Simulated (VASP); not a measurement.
A run of VASP 6.6.1 is set up as follows.

Contents of INCAR:

```
PREC = Accurate
ENCUT = 500
EDIFF = 1E-6
ISMEAR = 0
SIGMA = 0.05
LREAL = False
LASPH = True
NELM = 200
ALGO = Normal
ISIF = 2
LWAVE = False
LCHARG = False
ISPIN = 2
MAGMOM = 0.7 0
LORBIT = 11
LMAXMIX = 6
NBANDS = 20
GGA_COMPAT = False
```

KPOINTS

```
regular mesh
0
Gamma
  6 6 6
```

File POSCAR:

```
CeSb
1.0
    0.0000000000      3.1995000000      3.1995000000
    3.1995000000      0.0000000000      3.1995000000
    3.1995000000      3.1995000000      0.0000000000
Ce Sb
1 1
Direct
    0.0000000000      0.0000000000      0.0000000000
    0.5000000000      0.5000000000      0.5000000000
```

Potentials or basis: VASP PAW LDA potentials, release 64 (Ce, Sb).

Command:

```sh
$ cat potpaw_LDA.64/Ce/POTCAR potpaw_LDA.64/Sb/POTCAR > POTCAR
$ mpirun -np 1 vasp_std > vasp.out
```

Q: Predict the site moments.

A: Ce +0.82; Sb -0.02 μB.

Q: Predict the pressure.

A: -4.7 GPa.

Q: Predict the net moment.

A: 0.90 μB per cell.

Caveat: the magnetic or orbital state may not be the lowest; the cell stands under tension. The state reached can hang on the start; a lower one may exist.

Timing: the LDA single point behind this (2 atoms in its input) took 91 s of wall time on one MPI rank of Intel Xeon 8481C. The host was shared with other jobs.
